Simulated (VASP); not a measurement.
# Pt4S8Br in VASP: single point with PBE+D3(BJ)

Aim: the single point of Pt4S8Br with PBE+D3(BJ).

All numbers are computed with VASP 6.6.1; they aren't measurements. Logs are shortened: lines on timing, memory, paths and dates and some standing lists are left out, and cuts for length are marked.

## 1. The cell of the first run

The cell holds a slab with vacuum, 13 atoms: a = 7.140 Å, b = 7.140 Å, c = 13.900 Å, α = 90.00°, β = 90.00°, γ = 120.00°.

## 2. Single point, PBE+D3(BJ), collinear spin

Contents of INCAR:

```
ALGO     = Normal         # electronic algorithm
EDIFF    = 1E-6           # SCF threshold, eV
ENCUT    = 520            # plane-wave cutoff, eV
GGA      = PE             # functional
ISIF     = 2              # what is computed and relaxed
ISMEAR   = 0              # smearing method
ISPIN    = 2              # spin polarisation
IVDW     = 12             # dispersion correction
LASPH    = True           # aspherical terms in the spheres
LCHARG   = False          # write CHGCAR
LMAXMIX  = 4              # l up to which the mixer works
LORBIT   = 11             # projections on sites
LREAL    = False          # projectors in reciprocal space
LWAVE    = False          # write WAVECAR
MAGMOM   = 0 0 0 0.12 0.12 0 0 0 0 0 0 0.12 0.24 # initial moments
NBANDS   = 64             # bands
NELM     = 150            # most SCF steps
PREC     = Accurate       # precision mode
SIGMA    = 0.02           # smearing width, eV
```

Contents of KPOINTS:

```
k-points
0
Gamma
  2 2 1
```

Contents of POSCAR:

```
Pt4S8Br
1.0
    7.1400000000      0.0000000000      0.0000000000
   -3.5700000000      6.1834210000      0.0000000000
    0.0000000000      0.0000000000     13.9000000000
Pt S Br
4 8 1
Direct
   -0.0171550229     -0.0021030430      0.1730658273
   -0.0172074153      0.4974655615      0.1730461151
    0.4842008484     -0.0016526450      0.1710751079
    0.4845680510      0.4985220964      0.1719555396
    0.3170513085      0.1666435134      0.2591834532
    0.1489000291      0.3307185456      0.0837431655
    0.3169550475      0.6627649969      0.2592022302
    0.1476598038      0.8301081230      0.0840118705
    0.8144205048      0.1634928303      0.2604100719
    0.6521092075      0.3353758381      0.0835289209
    0.8164722441      0.6645030316      0.2616062590
    0.6521476100      0.8292831751      0.0835692086
    0.2025532077      0.3573921297      0.4147385612
```

Potentials or basis: VASP PAW PBE potentials, release 64 (Pt, S, Br).

Started as:

```bash
$ cat potpaw_PBE.64/Pt/POTCAR potpaw_PBE.64/S/POTCAR potpaw_PBE.64/Br/POTCAR > POTCAR
$ mpirun -np 1 vasp_std > vasp.out
```

OUTCAR:

```text
EDIFF = 1E-6
   ENCUT = 520
   GGA = PE
   ISIF = 2
   ISMEAR = 0
   ISPIN = 2
   IVDW = 12
   LASPH = True
   LORBIT = 11
   LREAL = False
   NELM = 150
   PREC = Accurate
 IVDW          = 12

 ion  position               nearest neighbor table
   1  0.983  0.998  0.173-   5 2.39  12 2.39   9 2.40   8 2.40  11 2.40   6 2.40
   2  0.983  0.497  0.173-   7 2.39  10 2.39   9 2.40   8 2.40  11 2.40   6 2.40
   3  0.484  0.998  0.171-   9 2.39   8 2.41   5 2.41   7 2.41  12 2.41  10 2.41
   4  0.485  0.499  0.172-   5 2.38   7 2.38  10 2.39  12 2.39  11 2.40   6 2.41
   5  0.317  0.167  0.259-   4 2.38   1 2.39   3 2.41
   6  0.149  0.331  0.084-   1 2.40   2 2.40   4 2.41
   7  0.317  0.663  0.259-   4 2.38   2 2.39   3 2.41
   8  0.148  0.830  0.084-   1 2.40   2 2.40   3 2.41
   9  0.814  0.163  0.260-   3 2.39   2 2.40   1 2.40
  10  0.652  0.335  0.084-   4 2.39   2 2.39   3 2.41
  11  0.816  0.665  0.262-   2 2.40   1 2.40   4 2.40
  12  0.652  0.829  0.084-   4 2.39   1 2.39   3 2.41
  13  0.203  0.357  0.415-

  LATTYP: Found a hexagonal cell.
 ALAT       =     7.1400000000
 C/A-ratio  =     1.9467787115

  Lattice vectors:

 A1 = (   7.1400000000,   0.0000000000,   0.0000000000)
 A2 = (  -3.5700000000,   6.1834210000,   0.0000000000)
 A3 = (   0.0000000000,   0.0000000000,  13.9000000000)

Analysis of symmetry for initial positions (statically):
=====================================================================
 Subroutine PRICEL returns:
 Original cell was already a primitive cell.

 Routine SETGRP: Setting up the symmetry group for a
 hexagonal supercell.

 Subroutine GETGRP returns: Found  1 space group operations
 (whereof  1 operations were pure point group operations)
 out of a pool of 24 trial point group operations.

The static configuration has the point symmetry C_1 .

Analysis of symmetry for dynamics (positions and initial velocities):
=====================================================================
 Subroutine PRICEL returns:
 Original cell was already a primitive cell.

 Routine SETGRP: Setting up the symmetry group for a
 hexagonal supercell.

 Subroutine GETGRP returns: Found  1 space group operations
 (whereof  1 operations were pure point group operations)
 out of a pool of 24 trial point group operations.

The dynamic configuration has the point symmetry C_1 .

Analysis of structural, dynamic, and magnetic symmetry:
=====================================================================
 Subroutine PRICEL returns:
 Original cell was already a primitive cell.

 Routine SETGRP: Setting up the symmetry group for a
 hexagonal supercell.

 Subroutine GETGRP returns: Found  1 space group operations
 (whereof  1 operations were pure point group operations)
 out of a pool of 24 trial point group operations.

The overall configuration has the point symmetry C_1 .

 Subroutine INISYM returns: Found  1 space group operations
 (whereof  1 operations are pure point group operations),
 and found     1 'primitive' translations

----------------------------------------------------------------------------------------

                                     Primitive cell

  volume of cell :     613.6798

  direct lattice vectors                    reciprocal lattice vectors
     7.140000000  0.000000000  0.000000000     0.140056022  0.080861387  0.000000000
    -3.570000000  6.183421000  0.000000000     0.000000000  0.161722774  0.000000000
     0.000000000  0.000000000 13.900000000     0.000000000  0.000000000  0.071942446

  length of vectors
     7.140000000  7.139999668 13.900000000     0.161722767  0.161722774  0.071942446

  position of ions in fractional coordinates (direct lattice)
     0.982844977  0.997896957  0.173065827
     0.982792585  0.497465562  0.173046115
[... 72 lines left out ...]
   ISPIN  =      2    spin polarized calculation?
   LNONCOLLINEAR =      F non collinear calculations
   LSORBIT =      F    spin-orbit coupling
   LASPH  =      T    aspherical Exc in radial PAW
   ENCUT  =  520.0 eV  38.22 Ry    6.18 a.u.  13.28 13.28 25.84*2*pi/ulx,y,z
   NELM   =    150;   NELMIN=  2; NELMDL= -5     # of ELM steps
   EDIFF  = 0.1E-05   stopping-criterion for ELM
   LREAL  =      F    real-space projection
   EDIFFG = 0.1E-04   stopping-criterion for IOM
   NSW    =      0    number of steps for IOM
   IBRION =     -1    ionic relax: 0-MD 1-quasi-New 2-CG
   NFREE  =      0    steps in history (QN), initial steepest desc. (CG)
   ISIF   =      2    stress and relaxation
   ISYM   =      2    0-nonsym 1-usesym 2-fastsym
   POTIM  = 0.5000    time-step for ionic-motion
   TEBEG  =    0.0;   TEEND  =   0.0 temperature during run
   PSTRESS=    0.0 pullay stress
   NELECT =      95.0000    total number of electrons
   NUPDOWN=      -1.0000    fix difference up-down
   EMIN   =  10.00;   EMAX   =-10.00  energy-range for DOS
   EFERMI =   0.00;   METHOD = LEGACY
   ISMEAR =     0;   SIGMA  =   0.02  broadening in eV -4-tet -1-fermi 0-gaus
   EFERMI_NEDOS =   21; number of points for ismear=-14 and -15
   IALGO  =     38    algorithm
   IMIX   =      4    mixing-type and parameters
     AMIX     =   0.40;   BMIX     =  1.00
     AMIX_MAG =   1.60;   BMIX_MAG =  1.00
  volume/ion in A,a.u.               =      47.21       318.56
  Fermi-wavevector in a.u.,A,eV,Ry     =   0.879027  1.661120 10.513059  0.772688
  Thomas-Fermi vector in A             =   1.999194
   LORBIT       =     11    0 simple, 1 ext, 2 COOP (PROOUT), +10 PAW based schemes
   GGA     = PE    functional components
   LHFCALC =     F    Hartree Fock is set to
   AEXX    =    0.0000 exact exchange contribution
   IVDW    =    12    specifies the selected vdW correction
   LEPSILON=     F    determine dielectric tensor
   LRPA    =     F    only Hartree local field effects (RPA)
 spin polarized calculation
 Gauss-broadening in eV      SIGMA  =   0.02
  energy-cutoff  :      520.00
  volume of cell :      613.68
 maximum number of plane-waves:     16521
 NGX is ok and might be reduce to    54
   NGX = 27   NGY = 27   NGZ = 51

 number of electron      94.9999996 magnetization       0.9999391

 Free energy of the ion-electron system (eV)
  ---------------------------------------------------
  ext. energy  EPLUGINS =         0.00000000
  ---------------------------------------------------
  free energy    TOTEN  =       -62.51520425 eV

  energy without entropy =      -62.51520417  energy(sigma->0) =      -62.51520421

 E-fermi :  -1.4739     XC(G=0):  -5.1053

 val. band max:       -1.5407385722   @ k =   0.0000   0.5000   0.0000
 cond. band min:      -1.4090718370   @ k =   0.0000   0.0000   0.0000
 fundamental gap:      0.1316667352
 Fermi energy:        -1.4738742168

 spin component 1

 k-point     1 :       0.0000    0.0000    0.0000
  band No.  band energies     occupation
      1     -15.9725      1.00000
      2     -15.0314      1.00000
      3     -14.4174      1.00000
      4     -14.2690      1.00000
      5     -14.2093      1.00000
      6     -13.9983      1.00000
[... 237 lines left out ...]
     58       4.4720      0.00000
     59       4.8250      0.00000
 Fermi energy:        -1.4738742168

 spin component 2

 k-point     1 :       0.0000    0.0000    0.0000
  band No.  band energies     occupation
      1     -15.9051      1.00000
      2     -14.7070      1.00000
      3     -14.3221      1.00000
      4     -14.2067      1.00000
      5     -14.1831      1.00000
      6     -13.9257      1.00000
[... 237 lines left out ...]
     58       4.4998      0.00000
     59       4.8620      0.00000
 [bands above 59 left out]

------------------------ aborting loop because EDIFF is reached ----------------------------------------

 Edisp (eV)   -3.59208

 E8    (eV) :    -1.5295

  FORCE on cell =-STRESS in cart. coord.  units (eV):
  Direction    XX          YY          ZZ          XY          YZ          ZX
  --------------------------------------------------------------------------------------
  -------------------------------------------------------------------------------------
  Total      -2.15662    -1.73763    -0.58418    -0.37108     0.00738    -0.00354
  in kB      -5.63045    -4.53655    -1.52516    -0.96881     0.01927    -0.00924
  external pressure =       -3.90 kB  Pullay stress =        0.00 kB

 VOLUME and BASIS-vectors are now :
 -----------------------------------------------------------------------------
  energy-cutoff  :      520.00
  volume of cell :      613.68
      direct lattice vectors                 reciprocal lattice vectors
     7.140000000  0.000000000  0.000000000     0.140056022  0.080861387  0.000000000
    -3.570000000  6.183421000  0.000000000     0.000000000  0.161722774  0.000000000
     0.000000000  0.000000000 13.900000000     0.000000000  0.000000000  0.071942446

 POSITION                                       TOTAL-FORCE (eV/Angst)
 -----------------------------------------------------------------------------------
      3.45502      6.17042      2.40561        -0.003699     -0.002749     -0.005178
      5.24119      3.07604      2.40534         0.000349     -0.001661     -0.004368
     -0.10691      6.17320      2.37794         0.003513     -0.000635     -0.003203
      1.68009      3.08257      2.39018        -0.000071      0.002456      0.002935
      1.66883      1.03043      3.60265        -0.004692      0.000531     -0.039316
     -0.11752      2.04497      1.16403         0.004819      0.002237      0.038392
     -0.10301      4.09815      3.60291        -0.001484      0.004025     -0.041563
     -1.90919      5.13291      1.16776        -0.000256     -0.000969      0.035532
      5.23129      1.01095      3.61970         0.005203      0.001890     -0.037392
      3.45877      2.07377      1.16105        -0.003005      0.000295      0.042305
      3.45734      4.10890      3.63633         0.001447      0.000332     -0.039121
      1.69579      5.12781      1.16161        -0.001115     -0.004535      0.039746
      0.17034      2.20991      5.76487        -0.001010     -0.001215      0.011229
 -----------------------------------------------------------------------------------
    total drift:                               -0.000349      0.000295      0.000360

  FREE ENERGIE OF THE ION-ELECTRON SYSTEM (eV)
  ---------------------------------------------------
  free  energy   TOTEN  =       -66.1072832873 eV

  energy  without entropy=      -66.1072832082  energy(sigma->0) =      -66.10728325

 total charge

# of ion       s       p       d       tot
------------------------------------------
    1        0.690   0.775   7.956   9.421
    2        0.690   0.775   7.956   9.421
    3        0.683   0.743   7.996   9.422
    4        0.694   0.783   7.962   9.439
    5        1.376   2.229   0.000   3.605
    6        1.359   2.274   0.000   3.633
    7        1.376   2.229   0.000   3.605
    8        1.358   2.277   0.000   3.635
    9        1.369   2.252   0.000   3.621
   10        1.360   2.272   0.000   3.631
   11        1.360   2.270   0.000   3.630
   12        1.360   2.272   0.000   3.631
   13        1.628   3.113   0.009   4.749
--------------------------------------------------
tot         15.303  24.263  31.879  71.444

 magnetization (x)

# of ion       s       p       d       tot
------------------------------------------
    1       -0.001   0.000   0.011   0.011
    2       -0.001   0.000   0.011   0.011
    3        0.008   0.017   0.011   0.036
    4       -0.001   0.001   0.007   0.008
    5        0.008   0.080   0.000   0.088
    6        0.000   0.003   0.000   0.003
    7        0.008   0.080   0.000   0.088
    8        0.001   0.006   0.000   0.007
    9        0.001   0.033   0.000   0.033
   10        0.002   0.037   0.000   0.039
   11        0.000   0.001   0.000   0.001
   12        0.002   0.037   0.000   0.039
   13        0.014   0.345   0.001   0.360
--------------------------------------------------
tot          0.040   0.642   0.041   0.723
```

Run time: 15 min. Hardware: 1 thread of Intel Xeon Platinum 8488C (Sapphire Rapids), shared host; peak memory 1 GiB.

Results:

```
Free energy                                           : -66.1073 eV
Largest force                                         : 0.042 eV/Å
Band gap on the k mesh                                : 0.13 eV (least direct gap 0.26 eV)
Net moment                                            : 1.00 μB per cell
Site moments                                          : Pt +0.01, +0.04 (each value once); S +0.09, +0.00, +0.01, +0.03, +0.04 (each value once); Br +0.36 μB
Valence electrons inside the program's atomic spheres : Pt 9.42, 9.44 (each value once); S 3.60, 3.63, 3.62 (each value once); Br 4.75
Dispersion energy per atom                            : -0.276 eV
```

Forces on the atoms (eV/Å):
```
Pt  -0.004 -0.003 -0.005
Pt   0.000 -0.002 -0.004
Pt   0.004 -0.001 -0.003
Pt   0.000  0.002  0.003
S   -0.005  0.001 -0.039
S    0.005  0.002  0.038
S   -0.001  0.004 -0.042
S    0.000 -0.001  0.036
S    0.005  0.002 -0.037
S   -0.003  0.000  0.042
S    0.001  0.000 -0.039
S   -0.001 -0.005  0.040
Br  -0.001 -0.001  0.011
```

Levels at points of the mesh, in eV from the valence-band top:
Spin up:
```csv
k point,band 45,band 46,band 47,band 48,band 49,band 50,band 51,band 52
"(0.00, 0.00, 0.00)",-0.80,-0.62,-0.51,-0.20,2.47,2.54,2.56,2.66
"(0.50, 0.00, 0.00)",-0.47,-0.31,-0.27,-0.07,1.45,1.54,1.61,2.00
"(0.00, 0.50, 0.00)",-0.52,-0.43,-0.18,-0.01,1.48,1.54,1.63,1.97
"(0.50, 0.50, 0.00)",-0.52,-0.43,-0.18,-0.01,1.48,1.54,1.63,1.97
```
Spin down:
| k point | band 43 | band 44 | band 45 | band 46 | band 47 | band 48 | band 49 | band 50 | band 51 | band 52 |
| --- | --- | --- | --- | --- | --- | --- | --- | --- | --- | --- |
| (0.00, 0.00, 0.00) | -1.04 | -0.67 | -0.63 | -0.58 | -0.24 | 0.13 | 2.50 | 2.59 | 2.60 | 2.72 |
| (0.50, 0.00, 0.00) | -0.65 | -0.63 | -0.45 | -0.18 | -0.06 | 0.20 | 1.48 | 1.57 | 1.64 | 2.08 |
| (0.00, 0.50, 0.00) | -0.64 | -0.59 | -0.48 | -0.34 | 0.00 | 0.28 | 1.51 | 1.56 | 1.65 | 2.09 |
| (0.50, 0.50, 0.00) | -0.64 | -0.59 | -0.48 | -0.34 | 0.00 | 0.28 | 1.51 | 1.56 | 1.65 | 2.09 |

Caveat: the k points lie up to 0.51 Å⁻¹ apart; there is no dipole correction, which matters where the two faces differ; spin-orbit coupling is left out, which moves the levels of the heavy elements.
